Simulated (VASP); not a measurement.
# Mo (Im-3m) in VASP: single point with r2SCAN

Aim: the single point of Mo with r2SCAN.

Everything below comes from runs of VASP 6.6.1. Logs are shortened: lines on timing, memory, paths and dates and some standing lists are left out, and cuts for length are marked.

### Step 1. The cell of the first run

The structure is cubic, space group Im-3m (No. 229). The conventional cell has a = 3.151 Å, b = 3.151 Å, c = 3.151 Å, α = 90.00°, β = 90.00°, γ = 90.00°. Within 3.6 Å of Mo (site symmetry m-3m) lie 14 Mo at 2.73 to 3.15 Å.

### Step 2. Single point, r2SCAN

File POSCAR:

```
Mo
1.0
   -1.5753464933      1.5753464933      1.5753464933
    1.5753464933     -1.5753464933      1.5753464933
    1.5753464933      1.5753464933     -1.5753464933
Mo
1
Direct
    0.0000000000      0.0000000000      0.0000000000
```

File INCAR.step1:

```
SYSTEM = Mo
ALGO = Normal
EDIFF = 1E-5
ENCUT = 550
GGA = PE
GGA_COMPAT = .False.
ISMEAR = 0
LASPH = .True.
LCHARG = .False.
LREAL = .False.
LWAVE = .True.
NBANDS = 13
NELM = 120
PREC = Accurate
SIGMA = 0.1
```

File INCAR.step2:

```
SYSTEM = Mo
ALGO = Normal
EDIFF = 1E-6
ENCUT = 550
GGA_COMPAT = .False.
ISIF = 2
ISMEAR = 0
ISTART = 1
LASPH = .True.
LCHARG = .False.
LMIXTAU = .True.
LREAL = .False.
LWAVE = .False.
METAGGA = R2SCAN
NBANDS = 13
NELM = 120
PREC = Accurate
SIGMA = 0.1
```

File KPOINTS:

```
k-points
0
Gamma
  18 18 18
  0 0 0
```

Potentials or basis: VASP PAW PBE potentials, release 64 (Mo_sv).

Command:

```
> cat potpaw_PBE.64/Mo_sv/POTCAR > POTCAR
> cp INCAR.step1 INCAR
> mpirun -np 1 vasp_std > vasp.out
> cp INCAR.step2 INCAR
> mpirun -np 1 vasp_std > vasp.out
```

OUTCAR:

```text
SYSTEM = Mo
   EDIFF = 1E-6
   ENCUT = 550
   ISIF = 2
   ISMEAR = 0
   ISTART = 1
   LASPH = .True.
   LREAL = .False.
   METAGGA = R2SCAN
   NELM = 120
   PREC = Accurate

 ion  position               nearest neighbor table
   1  0.000  0.000  0.000-

  LATTYP: Found a body centered cubic cell.
 ALAT       =     3.1506929866

  Lattice vectors:

 A1 = (  -1.5753464933,   1.5753464933,   1.5753464933)
 A2 = (   1.5753464933,  -1.5753464933,   1.5753464933)
 A3 = (   1.5753464933,   1.5753464933,  -1.5753464933)

Analysis of symmetry for initial positions (statically):
=====================================================================
 Subroutine PRICEL returns:
 Original cell was already a primitive cell.

 Routine SETGRP: Setting up the symmetry group for a
 body centered cubic supercell.

 Subroutine GETGRP returns: Found 48 space group operations
 (whereof 48 operations were pure point group operations)
 out of a pool of 48 trial point group operations.

The static configuration has the point symmetry O_h .

Analysis of symmetry for dynamics (positions and initial velocities):
=====================================================================
 Subroutine PRICEL returns:
 Original cell was already a primitive cell.

 Routine SETGRP: Setting up the symmetry group for a
 body centered cubic supercell.

 Subroutine GETGRP returns: Found 48 space group operations
 (whereof 48 operations were pure point group operations)
 out of a pool of 48 trial point group operations.

The dynamic configuration has the point symmetry O_h .

 Subroutine INISYM returns: Found 48 space group operations
 (whereof 48 operations are pure point group operations),
 and found     1 'primitive' translations

----------------------------------------------------------------------------------------

                                     Primitive cell

  volume of cell :      15.6383

  direct lattice vectors                    reciprocal lattice vectors
    -1.575346493  1.575346493  1.575346493     0.000000000  0.317390493  0.317390493
     1.575346493 -1.575346493  1.575346493     0.317390493  0.000000000  0.317390493
     1.575346493  1.575346493 -1.575346493     0.317390493  0.317390493  0.000000000

  length of vectors
     2.728580166  2.728580166  2.728580166     0.448857940  0.448857940  0.448857940

  position of ions in fractional coordinates (direct lattice)
     0.000000000  0.000000000  0.000000000

  ion indices of the primitive-cell ions
   primitive index   ion index
                 1           1

----------------------------------------------------------------------------------------

 KPOINTS: k-points

Automatic generation of k-mesh.
 Grid dimensions read from file:
 generate k-points for:   18   18   18

 Generating k-lattice:

  Cartesian coordinates                     Fractional coordinates (reciprocal lattice)
     0.000000000  0.017632805  0.017632805     0.055555556  0.000000000  0.000000000
     0.017632805  0.000000000  0.017632805     0.000000000  0.055555556  0.000000000
     0.017632805  0.017632805  0.000000000     0.000000000  0.000000000  0.055555556

  Length of vectors
     0.024936552  0.024936552  0.024936552

  Shift w.r.t. Gamma in fractional coordinates (k-lattice)
     0.000000000  0.000000000  0.000000000

 Subroutine IBZKPT returns following result:
 ===========================================

 Found    195 irreducible k-points:

 Following reciprocal coordinates:
            Coordinates               Weight
  0.000000  0.000000  0.000000      1.000000
  0.055556  0.000000  0.000000     12.000000
  0.111111  0.000000  0.000000     12.000000
  0.166667  0.000000  0.000000     12.000000
  0.222222  0.000000  0.000000     12.000000
  0.277778  0.000000  0.000000     12.000000
[... 16 lines left out ...]
  0.333333  0.111111  0.000000     48.000000
  0.388889  0.111111  0.000000     48.000000
 [... further k-points ...]
   k-points           NKPTS =    195   k-points in BZ     NKDIM =    195   number of bands    NBANDS=     13
   number of dos      NEDOS =    301   number of ions     NIONS =      1
   total plane-waves  NPLWV =  13824
   dimension x,y,z NGX =    24 NGY =   24 NGZ =   24
   dimension x,y,z NGXF=    48 NGYF=   48 NGZF=   48
   ions per type =               1
   NGX,Y,Z   is equivalent  to a cutoff of  14.62, 14.62, 14.62 a.u.
   NGXF,Y,Z  is equivalent  to a cutoff of  29.25, 29.25, 29.25 a.u.
 SYSTEM =  Mo
   PREC   = accura    normal or accurate (medium, high low for compatibility)
   ISTART =      1    job   : 0-new  1-cont  2-samecut
   ICHARG =      0    charge: 1-file 2-atom 10-const
   ISPIN  =      1    spin polarized calculation?
   LNONCOLLINEAR =      F non collinear calculations
   LSORBIT =      F    spin-orbit coupling
   LASPH  =      T    aspherical Exc in radial PAW
   ENCUT  =  550.0 eV  40.42 Ry    6.36 a.u.   5.22  5.22  5.22*2*pi/ulx,y,z
   NELM   =    120;   NELMIN=  2; NELMDL=  0     # of ELM steps
   EDIFF  = 0.1E-05   stopping-criterion for ELM
   LREAL  =      F    real-space projection
   EDIFFG = 0.1E-04   stopping-criterion for IOM
   NSW    =      0    number of steps for IOM
   IBRION =     -1    ionic relax: 0-MD 1-quasi-New 2-CG
   NFREE  =      0    steps in history (QN), initial steepest desc. (CG)
   ISIF   =      2    stress and relaxation
   ISYM   =      2    0-nonsym 1-usesym 2-fastsym
   POTIM  = 0.5000    time-step for ionic-motion
   TEBEG  =    0.0;   TEEND  =   0.0 temperature during run
   PSTRESS=    0.0 pullay stress
   NELECT =      14.0000    total number of electrons
   NUPDOWN=      -1.0000    fix difference up-down
   EMIN   =  10.00;   EMAX   =-10.00  energy-range for DOS
   EFERMI =   0.00;   METHOD = LEGACY
   ISMEAR =     0;   SIGMA  =   0.10  broadening in eV -4-tet -1-fermi 0-gaus
   EFERMI_NEDOS =   21; number of points for ismear=-14 and -15
   IALGO  =     38    algorithm
   IMIX   =      4    mixing-type and parameters
     AMIX     =   0.40;   BMIX     =  1.00
     AMIX_MAG =   1.60;   BMIX_MAG =  1.00
  volume/ion in A,a.u.               =      15.64       105.53
  Fermi-wavevector in a.u.,A,eV,Ry     =   1.577810  2.981629 33.871499  2.489485
  Thomas-Fermi vector in A             =   2.678436
   LORBIT       =      0    0 simple, 1 ext, 2 COOP (PROOUT), +10 PAW based schemes
   METAGGA = R2SCAN    functional components
   LHFCALC =     F    Hartree Fock is set to
   AEXX    =    0.0000 exact exchange contribution
   IVDW    =     0    specifies the selected vdW correction
   LEPSILON=     F    determine dielectric tensor
   LRPA    =     F    only Hartree local field effects (RPA)
 non-spin polarized calculation
 Gauss-broadening in eV      SIGMA  =   0.10
  energy-cutoff  :      550.00
  volume of cell :       15.64
 maximum number of plane-waves:       470
 NGX is ok and might be reduce to    24

 number of electron      14.0000002 magnetization

 Free energy of the ion-electron system (eV)
  ---------------------------------------------------
  ext. energy  EPLUGINS =         0.00000000
  ---------------------------------------------------
  free energy    TOTEN  =       -26.07672653 eV

  energy without entropy =      -26.07390578  energy(sigma->0) =      -26.07531615

 E-fermi :  12.5552     XC(G=0): -14.6344

 val. band max:       12.5489552397   @ k =  -0.3889   0.4444   0.2778
 cond. band min:      12.5897223804   @ k =   0.3889   0.1111   0.0556
 fundamental gap:      0.0407671406
 Fermi energy:        12.5552323080

 k-point     1 :       0.0000    0.0000    0.0000
  band No.  band energies     occupation
      1     -50.6822      2.00000
      2     -23.1548      2.00000
      3     -23.1548      2.00000
      4     -23.1548      2.00000
      5       4.8812      2.00000
      6      11.1204      2.00000
      7      11.1204      2.00000
      8      11.1204      2.00000
      9      14.4542      0.00000
     10      14.4542      0.00000
     11      28.0371      0.00000
     12      28.0371      0.00000
     13      28.0371      0.00000

 k-point     2 :       0.0556    0.0000    0.0000
  band No.  band energies     occupation
      1     -50.6736      2.00000
      2     -23.2036      2.00000
      3     -23.1697      2.00000
      4     -23.1552      2.00000
      5       5.0254      2.00000
      6      11.0380      2.00000
      7      11.1063      2.00000
      8      11.2545      2.00000
      9      14.3295      0.00000
     10      14.4550      0.00000
     11      28.1452      0.00000
     12      28.2795      0.00000
     13      28.3186      0.00000

 k-point     3 :       0.1111    0.0000    0.0000
  band No.  band energies     occupation
      1     -50.6487      2.00000
      2     -23.3425      2.00000
      3     -23.2124      2.00000
      4     -23.1562      2.00000
      5       5.4373      2.00000
      6      10.8091      2.00000
      7      11.0466      2.00000
      8      11.6510      2.00000
      9      14.0530      0.00000
     10      14.4634      0.00000
     11      28.4028      0.00000
     12      28.9855      0.00000
     13      29.0136      0.00000
[... 305 lines left out ...]
 k-point    23 :       0.3333    0.1111    0.0000
  band No.  band energies     occupation
      1     -50.4140      2.00000
      2     -24.4613      2.00000
      3     -23.6236      2.00000
      4     -23.2302      2.00000
      5       7.5199      2.00000
      6       9.2595      2.00000
      7      11.8537      2.00000
      8      14.1462      0.00000
      9      15.2435      0.00000
     10      17.2368      0.00000
     11      25.8337      0.00000
     12      26.6285      0.00000
     13      31.3821      0.00000

 k-point    24 :       0.3889    0.1111    0.0000
  band No.  band energies     occupation
      1     -50.3896      2.00000
      2     -24.5656      2.00000
      3     -23.6733      2.00000
      4     -23.2323      2.00000
      5       7.3810      2.00000
      6       9.1240      2.00000
      7      12.5157      1.42356
      8      14.2844      0.00000
      9      15.4772      0.00000
     10      18.1408      0.00000
     11      24.8607      0.00000
     12      25.9186      0.00000
     13      30.4262      0.00000

 [... further k-points ...]

------------------------ aborting loop because EDIFF is reached ----------------------------------------

  FORCE on cell =-STRESS in cart. coord.  units (eV):
  Direction    XX          YY          ZZ          XY          YZ          ZX
  --------------------------------------------------------------------------------------
  -------------------------------------------------------------------------------------
  Total        0.1016240      0.1016240      0.1016240      0.0000000      0.0000000     -0.0000000
  in kB       10.4116232     10.4116232     10.4116232      0.0000000      0.0000000     -0.0000000
  external PRESSURE =      10.4116232 kB  Pullay stress =       0.0000000 kB

 VOLUME and BASIS-vectors are now :
 -----------------------------------------------------------------------------
  energy-cutoff  :      550.00
  volume of cell :       15.64
      direct lattice vectors                 reciprocal lattice vectors
    -1.575346493  1.575346493  1.575346493     0.000000000  0.317390493  0.317390493
     1.575346493 -1.575346493  1.575346493     0.317390493  0.000000000  0.317390493
     1.575346493  1.575346493 -1.575346493     0.317390493  0.317390493  0.000000000

 POSITION                                       TOTAL-FORCE (eV/Angst)
 -----------------------------------------------------------------------------------
      0.00000      0.00000      0.00000        -0.000000     -0.000000     -0.000000
 -----------------------------------------------------------------------------------
    total drift:                                0.000000      0.000000     -0.000000

  FREE ENERGIE OF THE ION-ELECTRON SYSTEM (eV)
  ---------------------------------------------------
  free  energy   TOTEN  =       -26.0767265256 eV

  energy  without entropy=      -26.0739057815  energy(sigma->0) =      -26.07531615
```

Wall time 1.9 min (1 thread of Intel Xeon 8481C, shared host); peak memory 0.17 GiB.

What came out:

```yaml
Free_energy: -26.0767 eV
Pressure: 1.0 GPa
Band_gap_on_the_k_mesh: zero (bands 7 and 8 overlap by 5.56 eV)
```

Caveat: the PAW data sets were made with another functional, which shifts forces and pressure a little.

The gap in the log of VASP goes by the Fermi energy; the results here count the filled bands.